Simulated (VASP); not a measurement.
Runs of VASP 6.6.1 on AlP. The structure is that of space group F-43m (No. 216), or close to it. The cells are those of the table. 

| task | level | cell | k mesh | cutoff (eV) | smearing | screening parameter | gap on the mesh (eV) | pressure (GPa) |
| --- | --- | --- | --- | --- | --- | --- | --- | --- |
| relaxation of cell and atoms | PBE0 | relaxed from a = 3.854 Å, angles 60.0°, 2 atoms | 4 × 4 × 4 | 500 | fermi-dirac 0.05 eV | - | 3.03 | 0.0 |
| single point | PBE0 | a = 3.854 Å, angles 60.0°, 2 atoms | 4 × 4 × 4 | 400 | fermi-dirac 0.05 eV | - | 3.01 | 1.2 |
| single point | PBEsol-based global hybrid with 25 % exact exchange | a = 3.854 Å, angles 60.0°, 2 atoms | 4 × 4 × 4 | 400 | fermi-dirac 0.05 eV | - | (a) | 0.1 |
| single point | PBEsol-based screened hybrid with 25 % exact exchange | a = 3.955 Å, angles 60.0°, 2 atoms | 5 × 5 × 5 | 400 | fermi-dirac 0.01 eV | 0.207 1/Å | 2.53 | (c) |
| single point | PBE0 | a = 3.578 Å, angles 60.0°, 2 atoms | 6 × 6 × 6 | 400 | gaussian 0.01 eV | - | (b) | 33.9 |
| single point | PBE0 | a = 3.875 Å, angles 60.0°, 2 atoms | 4 × 4 × 4 | 400 | fermi-dirac 0.05 eV | - | 3.03 | -0.3 |

Alike in all rows: potentials or basis VASP PAW PBE potentials, release 64 (P, Al); no spin polarisation.

Q: Fill in the values left out.

A: (a) 2.90; (b) 2.43; (c) -6.2.

Caveats: some runs use coarse meshes; the PAW data sets were made with another functional, which shifts forces and pressure a little; the cell stands under tension (at least some runs); an odd mesh through Γ misses points on the zone boundary, where band edges can lie (at least some runs); the cell stands under pressure (at least some runs).

Time and hardware: 6 timed runs behind this (inputs of 2 atoms) took 53 s to 5.1 min of wall time each (median 2 min), on one MPI rank of various AMD EPYC and Intel Xeon processors. For example: PBE0 single point (3 runs), 53 s to 5.1 min each; PBE0 cell relaxation, 3.1 min. Launch command: `mpirun -np 1 vasp_std > vasp.out`. Each time covers all that its run computed. The hosts were shared with other jobs, which can slow a run.
